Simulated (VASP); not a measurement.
# Zn2S3 (R-3m) in VASP: single point with PBE

Aim: the single point of Zn2S3 with PBE.

Program: VASP 6.6.1. These are calculated values, not measurements. Logs are shortened: lines on timing, memory, paths and dates and some standing lists are left out, and cuts for length are marked.

## (1) The cell of the first run

Symmetry: R-3m, No. 166, trigonal system. The conventional cell has a = 3.642 Å, b = 3.642 Å, c = 22.599 Å, α = 90.00°, β = 90.00°, γ = 120.00°. Within 3.2 Å of Zn (site symmetry 3m) lie 6 S at 2.41 to 2.62 Å. S (site symmetry -3m) has 6 Zn at 2.62 Å and 6 S at 3.45 Å within 3.5 Å. Within 3.2 Å of S (site symmetry 3m) lie 3 Zn at 2.41 Å and 3 S at 2.94 Å.

## (2) Single point, PBE

Contents of INCAR:

```
PREC = Accurate
ENCUT = 550
EDIFF = 1E-6
ISMEAR = 0
SIGMA = 0.1
LREAL = F
LASPH = T
NELM = 120
ALGO = Normal
ISIF = 2
LWAVE = F
LCHARG = F
GGA = PE
NBANDS = 29
GGA_COMPAT = F
KPAR = 8
```

Contents of KPOINTS:

```
regular mesh
0
Gamma
  12 12 12
```

Contents of POSCAR:

```
Zn2S3
1.0
    1.8209813839      1.0513440922      7.5328826500
   -1.8209813839      1.0513440922      7.5328826500
    0.0000000000     -2.1026881844      7.5328826500
Zn S
2 3
Direct
    0.4022787014      0.4022787014      0.4022787014
    0.5977212986      0.5977212986      0.5977212986
    0.0000000000      0.0000000000      0.0000000000
    0.2121512184      0.2121512184      0.2121512184
    0.7878487816      0.7878487816      0.7878487816
```

Potentials or basis: VASP PAW PBE potentials, release 64 (Zn, S).

Run with:

```bash
cat potpaw_PBE.64/Zn/POTCAR potpaw_PBE.64/S/POTCAR > POTCAR
mpirun -np 8 vasp_std > vasp.out
```

OUTCAR:

```text
PREC = Accurate
   ENCUT = 550
   EDIFF = 1E-6
   ISMEAR = 0
   LREAL = F
   LASPH = T
   NELM = 120
   ISIF = 2
   GGA = PE

 ion  position               nearest neighbor table
   1  0.402  0.402  0.402-   5 2.41   5 2.41   5 2.41   3 2.62   3 2.62   3 2.62
   2  0.598  0.598  0.598-   4 2.41   4 2.41   4 2.41   3 2.62   3 2.62   3 2.62
   3  0.000  0.000  0.000-   2 2.62   2 2.62   1 2.62   1 2.62   2 2.62   1 2.62
   4  0.212  0.212  0.212-   2 2.41   2 2.41   2 2.41
   5  0.788  0.788  0.788-   1 2.41   1 2.41   1 2.41

  LATTYP: Found a trigonal (rhomboedric) cell.
 ALAT       =     7.8208451346
 COS(alpha) =     0.8915739504

  Lattice vectors:

 A1 = (   1.8209813839,   1.0513440922,   7.5328826500)
 A2 = (  -1.8209813839,   1.0513440922,   7.5328826500)
 A3 = (   0.0000000000,  -2.1026881844,   7.5328826500)

Analysis of symmetry for initial positions (statically):
=====================================================================
 Subroutine PRICEL returns:
 Original cell was already a primitive cell.

 Routine SETGRP: Setting up the symmetry group for a
 trigonal (rhombohedral) supercell.

 Subroutine GETGRP returns: Found 12 space group operations
 (whereof 12 operations were pure point group operations)
 out of a pool of 12 trial point group operations.

The static configuration has the point symmetry D_3d.

Analysis of symmetry for dynamics (positions and initial velocities):
=====================================================================
 Subroutine PRICEL returns:
 Original cell was already a primitive cell.

 Routine SETGRP: Setting up the symmetry group for a
 trigonal (rhombohedral) supercell.

 Subroutine GETGRP returns: Found 12 space group operations
 (whereof 12 operations were pure point group operations)
 out of a pool of 12 trial point group operations.

The dynamic configuration has the point symmetry D_3d.

 Subroutine INISYM returns: Found 12 space group operations
 (whereof 12 operations are pure point group operations),
 and found     1 'primitive' translations

----------------------------------------------------------------------------------------

                                     Primitive cell

  volume of cell :      86.5292

  direct lattice vectors                    reciprocal lattice vectors
     1.820981384  1.051344092  7.532882650     0.274577217  0.158527230  0.044250435
    -1.820981384  1.051344092  7.532882650    -0.274577217  0.158527230  0.044250435
     0.000000000 -2.102688184  7.532882650     0.000000000 -0.317054460  0.044250435

  length of vectors
     7.820845135  7.820845135  7.820845135     0.320127524  0.320127524  0.320127524

  position of ions in fractional coordinates (direct lattice)
     0.402278701  0.402278701  0.402278701
     0.597721299  0.597721299  0.597721299
     0.000000000  0.000000000  0.000000000
     0.212151218  0.212151218  0.212151218
     0.787848782  0.787848782  0.787848782

  ion indices of the primitive-cell ions
   primitive index   ion index
                 1           1
                 2           2
                 3           3
                 4           4
                 5           5

----------------------------------------------------------------------------------------

 KPOINTS: regular mesh

Automatic generation of k-mesh.
 Grid dimensions read from file:
 generate k-points for:   12   12   12

 Generating k-lattice:

  Cartesian coordinates                     Fractional coordinates (reciprocal lattice)
     0.022881435  0.013210602  0.003687536     0.083333333  0.000000000  0.000000000
    -0.022881435  0.013210602  0.003687536     0.000000000  0.083333333  0.000000000
     0.000000000 -0.026421205  0.003687536     0.000000000  0.000000000  0.083333333

  Length of vectors
     0.026677294  0.026677294  0.026677294

  Shift w.r.t. Gamma in fractional coordinates (k-lattice)
     0.000000000  0.000000000  0.000000000

 Subroutine IBZKPT returns following result:
 ===========================================

 Found    189 irreducible k-points:

 Following reciprocal coordinates:
            Coordinates               Weight
  0.000000  0.000000  0.000000      1.000000
  0.083333  0.000000  0.000000      6.000000
  0.166667 -0.000000  0.000000      6.000000
  0.250000  0.000000  0.000000      6.000000
  0.333333  0.000000  0.000000      6.000000
  0.416667  0.000000  0.000000      6.000000
[... 16 lines left out ...]
  0.500000  0.166667  0.000000     12.000000
 -0.416667  0.166667 -0.000000     12.000000
 [... further k-points ...]
   k-points           NKPTS =    189   k-points in BZ     NKDIM =    189   number of bands    NBANDS=     29
   number of dos      NEDOS =    301   number of ions     NIONS =      5
   total plane-waves  NPLWV = 216000
   dimension x,y,z NGX =    60 NGY =   60 NGZ =   60
   dimension x,y,z NGXF=   120 NGYF=  120 NGZF=  120
   ions per type =               2   3
   NGX,Y,Z   is equivalent  to a cutoff of  12.75, 12.75, 12.75 a.u.
   NGXF,Y,Z  is equivalent  to a cutoff of  25.51, 25.51, 25.51 a.u.
 SYSTEM =  unknown system
   PREC   = accura    normal or accurate (medium, high low for compatibility)
   ISTART =      0    job   : 0-new  1-cont  2-samecut
   ICHARG =      2    charge: 1-file 2-atom 10-const
   ISPIN  =      1    spin polarized calculation?
   LNONCOLLINEAR =      F non collinear calculations
   LSORBIT =      F    spin-orbit coupling
   LASPH  =      T    aspherical Exc in radial PAW
   ENCUT  =  550.0 eV  40.42 Ry    6.36 a.u.  14.96 14.96 14.96*2*pi/ulx,y,z
   NELM   =    120;   NELMIN=  2; NELMDL= -5     # of ELM steps
   EDIFF  = 0.1E-05   stopping-criterion for ELM
   LREAL  =      F    real-space projection
   EDIFFG = 0.1E-04   stopping-criterion for IOM
   NSW    =      0    number of steps for IOM
   IBRION =     -1    ionic relax: 0-MD 1-quasi-New 2-CG
   NFREE  =      0    steps in history (QN), initial steepest desc. (CG)
   ISIF   =      2    stress and relaxation
   ISYM   =      2    0-nonsym 1-usesym 2-fastsym
   POTIM  = 0.5000    time-step for ionic-motion
   TEBEG  =    0.0;   TEEND  =   0.0 temperature during run
   PSTRESS=    0.0 pullay stress
   NELECT =      42.0000    total number of electrons
   NUPDOWN=      -1.0000    fix difference up-down
   EMIN   =  10.00;   EMAX   =-10.00  energy-range for DOS
   EFERMI =   0.00;   METHOD = LEGACY
   ISMEAR =     0;   SIGMA  =   0.10  broadening in eV -4-tet -1-fermi 0-gaus
   EFERMI_NEDOS =   21; number of points for ismear=-14 and -15
   IALGO  =     38    algorithm
   IMIX   =      4    mixing-type and parameters
     AMIX     =   0.40;   BMIX     =  1.00
     AMIX_MAG =   1.60;   BMIX_MAG =  1.00
  volume/ion in A,a.u.               =      17.31       116.79
  Fermi-wavevector in a.u.,A,eV,Ry     =   1.286581  2.431285 22.521581  1.655290
  Thomas-Fermi vector in A             =   2.418646
   LORBIT       =      0    0 simple, 1 ext, 2 COOP (PROOUT), +10 PAW based schemes
   GGA     = PE    functional components
   LHFCALC =     F    Hartree Fock is set to
   AEXX    =    0.0000 exact exchange contribution
   IVDW    =     0    specifies the selected vdW correction
   LEPSILON=     F    determine dielectric tensor
   LRPA    =     F    only Hartree local field effects (RPA)
 non-spin polarized calculation
 Gauss-broadening in eV      SIGMA  =   0.10
  energy-cutoff  :      550.00
  volume of cell :       86.53
 maximum number of plane-waves:      2556
   NGX = 29   NGY = 29   NGZ = 29

 number of electron      42.0000007 magnetization

 Free energy of the ion-electron system (eV)
  ---------------------------------------------------
  ext. energy  EPLUGINS =         0.00000000
  ---------------------------------------------------
  free energy    TOTEN  =       -15.24927973 eV

  energy without entropy =      -15.22743425  energy(sigma->0) =      -15.23835699

 E-fermi :   3.8185     XC(G=0): -10.5640

 val. band max:        3.8110091658   @ k =  -0.1667   0.4167   0.0833
 cond. band min:       3.8189186951   @ k =   0.3333   0.3333   0.0833
 fundamental gap:      0.0079095293
 Fermi energy:         3.8185001967

 k-point     1 :       0.0000    0.0000    0.0000
  band No.  band energies     occupation
      1     -10.2079      2.00000
      2      -8.6805      2.00000
      3      -8.3569      2.00000
      4      -2.8525      2.00000
      5      -2.8525      2.00000
      6      -2.7489      2.00000
[... 21 lines left out ...]
     28      11.3593      0.00000
     29      11.9775      0.00000

 k-point     2 :       0.0833    0.0000    0.0000
  band No.  band energies     occupation
      1     -10.1370      2.00000
      2      -8.6610      2.00000
      3      -8.3023      2.00000
      4      -2.8604      2.00000
      5      -2.8441      2.00000
      6      -2.8011      2.00000
[... 21 lines left out ...]
     28      11.5157      0.00000
     29      12.0341      0.00000

 k-point     3 :       0.1667   -0.0000    0.0000
  band No.  band energies     occupation
      1      -9.9296      2.00000
      2      -8.5978      2.00000
      3      -8.1640      2.00000
      4      -2.8855      2.00000
      5      -2.8547      2.00000
      6      -2.8230      2.00000
[... 21 lines left out ...]
     28      10.9691      0.00000
     29      11.9525      0.00000

 k-point     4 :       0.2500    0.0000    0.0000
  band No.  band energies     occupation
      1      -9.6038      2.00000
      2      -8.4946      2.00000
      3      -8.0018      2.00000
      4      -2.9335      2.00000
      5      -2.8038      2.00000
      6      -2.7981      2.00000
[... 597 lines left out ...]
     28      11.9378      0.00000
     29      12.0544      0.00000

 k-point    23 :       0.5000    0.1667    0.0000
  band No.  band energies     occupation
      1      -8.6390      2.00000
      2      -8.2501      2.00000
      3      -7.9069      2.00000
      4      -2.8443      2.00000
      5      -2.7824      2.00000
      6      -2.7258      2.00000
[... 21 lines left out ...]
     28      12.2998      0.00000
     29      12.6526      0.00000

 k-point    24 :      -0.4167    0.1667   -0.0000
  band No.  band energies     occupation
      1      -8.4537      2.00000
      2      -8.1617      2.00000
      3      -8.0124      2.00000
      4      -2.8878      2.00000
      5      -2.7886      2.00000
      6      -2.7618      2.00000
[... 21 lines left out ...]
     28      12.5295      0.00000
     29      12.7678      0.00000

 [... further k-points ...]

------------------------ aborting loop because EDIFF is reached ----------------------------------------

  FORCE on cell =-STRESS in cart. coord.  units (eV):
  Direction    XX          YY          ZZ          XY          YZ          ZX
  --------------------------------------------------------------------------------------
  -------------------------------------------------------------------------------------
  Total        0.0599316      0.0599316      0.0690992      0.0000000     -0.0000000      0.0000000
  in kB        1.1096951      1.1096951      1.2794425      0.0000000     -0.0000000      0.0000000
  external PRESSURE =       1.1662775 kB  Pullay stress =       0.0000000 kB

 VOLUME and BASIS-vectors are now :
 -----------------------------------------------------------------------------
  energy-cutoff  :      550.00
  volume of cell :       86.53
      direct lattice vectors                 reciprocal lattice vectors
     1.820981384  1.051344092  7.532882650     0.274577217  0.158527230  0.044250435
    -1.820981384  1.051344092  7.532882650    -0.274577217  0.158527230  0.044250435
     0.000000000 -2.102688184  7.532882650     0.000000000 -0.317054460  0.044250435

 POSITION                                       TOTAL-FORCE (eV/Angst)
 -----------------------------------------------------------------------------------
      0.00000      0.00000      9.09095         0.000000     -0.000000     -0.007060
      0.00000      0.00000     13.50769         0.000000      0.000000      0.007060
      0.00000      0.00000      0.00000         0.000000     -0.000000     -0.000000
      0.00000      0.00000      4.79433         0.000000      0.000000     -0.014952
      0.00000      0.00000     17.80432         0.000000      0.000000      0.014952
 -----------------------------------------------------------------------------------
    total drift:                                0.000000      0.000000     -0.000000

  FREE ENERGIE OF THE ION-ELECTRON SYSTEM (eV)
  ---------------------------------------------------
  free  energy   TOTEN  =       -15.2492797288 eV

  energy  without entropy=      -15.2274342530  energy(sigma->0) =      -15.23835699
```

Wall time 4.3 min (8 MPI ranks of Intel Xeon Platinum 8375C at 2.90GHz (Ice Lake), shared host); peak memory 0.77 GiB.

What came out:

| Quantity | Value |
| --- | --- |
| Free energy | -15.2493 eV |
| Pressure | 0.1 GPa |
| Largest force | 0.015 eV/Å |
| Band gap on the k mesh | zero (bands 21 and 22 overlap by 0.78 eV) |

Forces on the atoms (eV/Å):
```
Zn   0.000  0.000 -0.007
Zn   0.000  0.000  0.007
S    0.000  0.000  0.000
S    0.000  0.000 -0.015
S    0.000  0.000  0.015
```

Caveat: semilocal functionals underestimate gaps, and a narrow one can read as zero.
